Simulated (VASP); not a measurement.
Here is a VASP 6.6.1 calculation.

INCAR

```
SYSTEM = Li2O
PREC = Accurate ; ENCUT = 750
EDIFF = 1E-6 ; ISMEAR = 0
SIGMA = 0.05 ; LREAL = .FALSE.
LASPH = .TRUE. ; NELM = 120
ALGO = Normal ; ISIF = 2
LWAVE = .FALSE. ; LCHARG = .TRUE.
GGA = PE ; LELF = .TRUE.
LVHAR = .TRUE. ; NBANDS = 13
GGA_COMPAT = .FALSE.
```

KPOINTS

```
Automatic mesh
0
G
  8 8 8
  0 0 0
```

File POSCAR:

```
Li2O
1.0
    0.0000000000      2.3383687500      2.3383687500
    2.3095000000      0.0288687500      2.3095000000
    2.3095000000      2.3095000000      0.0288687500
Li O
2 1
Direct
    0.2500000000      0.2500000000      0.2500000000
    0.7500000000      0.7500000000      0.7500000000
    0.0000000000      0.0000000000      0.0000000000
```

Potentials or basis: VASP PAW PBE potentials, release 64 (Li_sv, O).

Command:

```sh
$ cat potpaw_PBE.64/Li_sv/POTCAR potpaw_PBE.64/O/POTCAR > POTCAR
$ mpirun -np 1 vasp_std > vasp.out
```

Question: Predict the pressure.

Answer: 0.1 GPa.

Question: What does it give for the largest force?

Answer: 0.005 eV/Å.

Question: Predict the band gap on the k mesh.

Answer: 4.95 eV, indirect (least direct gap 5.23 eV).

Stress tensor (GPa, compression positive):
```
 0.08  0.00  0.00
 0.00  0.11 -1.42
 0.00 -1.42  0.11
```

Caveat: the cell differs from its parent crystal (strain +0.0250 x Voigt [0, 0, 0, 1, 0, 0]). A k mesh can miss the band edges.

Cost: the PBE single point behind this (3 atoms in its input) took 56 s on one MPI rank of Intel Xeon Platinum 8488C (Sapphire Rapids). The host was shared with other jobs, which can slow a run.
